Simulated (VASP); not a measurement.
In2O3, 40 atoms in the cell. It takes space group Ia-3 (No. 206, cubic). Conventional cell: a = 10.284 Å, b = 10.284 Å, c = 10.284 Å, α = 90.00°, β = 90.00°, γ = 90.00°. In (site symmetry 2) has 6 O at 2.16 to 2.25 Å within 2.9 Å. Within 2.9 Å of In (site symmetry -3) lie 6 O at 2.21 Å. Within 3.0 Å of O (site symmetry 1) lie 4 In at 2.16 to 2.25 Å and 5 O at 2.84 to 3.00 Å. 

```yaml
Program: VASP 6.6.1
Task: single point
Functional: PBE
Potentials_or_basis: VASP PAW PBE potentials, release 64 (In_d, O)
Cutoff: 520 eV
k_mesh: 4 × 4 × 4
Occupations: gaussian, width 0.1 eV
Spin: no spin polarisation
Dipole_correction: no
Further_INCAR_settings: LREAL = Auto; ALGO = Normal; EDIFF = 1e-07; NBANDS = 202
```

Potentials or basis: VASP PAW PBE potentials, release 64 (In_d, O).

Command:

```sh
$ cat potpaw_PBE.64/In_d/POTCAR potpaw_PBE.64/O/POTCAR > POTCAR
$ mpirun -np 1 vasp_std > vasp.out
```

Hardware: 1 × NVIDIA H100 80GB with 1 thread of AMD EPYC 7R13 Processor (Zen 3), on a shared host.

Task: Estimate the wall time of this run.

Result: Run time: 6.1 min on 1 × NVIDIA H100 80GB with 1 thread of AMD EPYC 7R13 Processor (Zen 3), on a shared host, peak memory 1.9 GiB. Counts: scf iterations 18, k points 8.
